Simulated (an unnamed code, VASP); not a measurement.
**Two plane-wave programs on Na2TlHgF6**

INCAR

```
PREC = Accurate ; ENCUT = 520
EDIFF = 1E-6 ; ISMEAR = 0
SIGMA = 0.1 ; LREAL = False
LASPH = True ; NELM = 100
ALGO = Normal ; ISIF = 2
LWAVE = False ; LCHARG = True
GGA = PE ; LELF = True
LVHAR = True ; NBANDS = 52
```

File KPOINTS:

```
Automatic mesh
0
Gamma
  6 6 6
```

POSCAR

```
Na2TlHgF6
1.0
    0.0000000000      4.5273032294      4.4582220644
    4.4582220644      0.0000000000      4.4582220644
    4.4582220644      4.5273032294      0.0000000000
Na Tl Hg F
2 1 1 6
Direct
    0.7461857184      0.7538142816      0.7461857184
    0.2461857184      0.2538142816      0.2461857184
    0.0168855550     -0.0168855550      0.0168855550
    0.5102088707      0.4897911293      0.5102088707
    0.7544992218      0.2328467105      0.2436418394
    0.2309877717      0.2455007782      0.7671532895
    0.2436418394      0.7690122283      0.7544992218
    0.2394175101      0.7605824899      0.2394175101
    0.7448345052      0.2551654948      0.7448345052
    0.7671532895      0.7563581606      0.2309877717
```

Input for the unnamed code:

```yaml
crystal:
  lattice:
    - [0.0, 4.5273032294, 4.4582220644]
    - [4.4582220644, 0.0, 4.4582220644]
    - [4.4582220644, 4.5273032294, 0.0]
  atoms:
    - { symbol: Na, position: [0.7461857184, 0.7538142816, 0.7461857184] }
    - { symbol: Na, position: [0.2461857184, 0.2538142816, 0.2461857184] }
    - { symbol: Tl, position: [0.016885555, -0.016885555, 0.016885555] }
    - { symbol: Hg, position: [0.5102088707, 0.4897911293, 0.5102088707] }
    - { symbol: F, position: [0.7544992218, 0.2328467105, 0.2436418394] }
    - { symbol: F, position: [0.2309877717, 0.2455007782, 0.7671532895] }
    - { symbol: F, position: [0.2436418394, 0.7690122283, 0.7544992218] }
    - { symbol: F, position: [0.2394175101, 0.7605824899, 0.2394175101] }
    - { symbol: F, position: [0.7448345052, 0.2551654948, 0.7448345052] }
    - { symbol: F, position: [0.7671532895, 0.7563581606, 0.2309877717] }
basis:
  ecutwfc: 420
kpoints:
  mp_grid: { grid: [6, 6, 6] }
hamiltonian:
  xc: pbe
scf:
  occupations: { method: gaussian, width: 0.1 }
output:
  forces: true
  stress: true
  eigenvalues: true
  populations: true
```

Alike in both runs: task single point; functional PBE; k mesh 6 × 6 × 6; occupations gaussian, width 0.1 eV; no spin polarisation.

|  | VASP | unnamed code |
| --- | --- | --- |
| version | VASP 6.6.1 | unnamed code |
| potentials or method | VASP PAW PBE potentials, release 64 (Na_pv, Tl_d, Hg, F) | scalar-relativistic, plane waves, PAW |
| plane-wave cutoff (eV) | 520 | 420 |
| valence electrons in the cell | 81 | 93 |

|  | VASP | unnamed code | unnamed code less VASP |
| --- | --- | --- | --- |
| gap on the k mesh at the Fermi level (eV) | none | none | - |
| pressure (GPa) | 6.8 | 6.7 | -0.14 |
| traceless stress, the component that is largest in VASP (GPa) | 0.99 | 0.89 | -0.098 |
| rms of the force components (eV/Å) | 0.959 | 0.926 | -0.0329 |

Atom by atom the forces differ by 0.042 eV/Å (rms over components). A gap of «none» marks a metal or a gap that the smearing closes. VASP's potentials hold 81 valence electrons a cell and the unnamed code's 93, so a difference there can come from the potentials and not from the codes.

Neither program's run includes spin-orbit coupling.

Time and hardware:

|  | unnamed code | VASP |
| --- | --- | --- |
| wall time | 33 s | not given |
| run on | 2 threads | 1 core |
| processor | not recorded | AMD EPYC 9R45 (Zen 5) |
| launch command | `dft run input.yaml --threads 2 --pin off --max-ram 2662MiB --backend cpu --events-out ev --progress --plain --runs-dir out` | `mpirun -np 1 vasp_std > vasp.out` |

Each time is that of a single run on a shared host, so it is rough. A time includes anything else that the run computed. The unnamed code was a development build. These times show the scale of the cost.
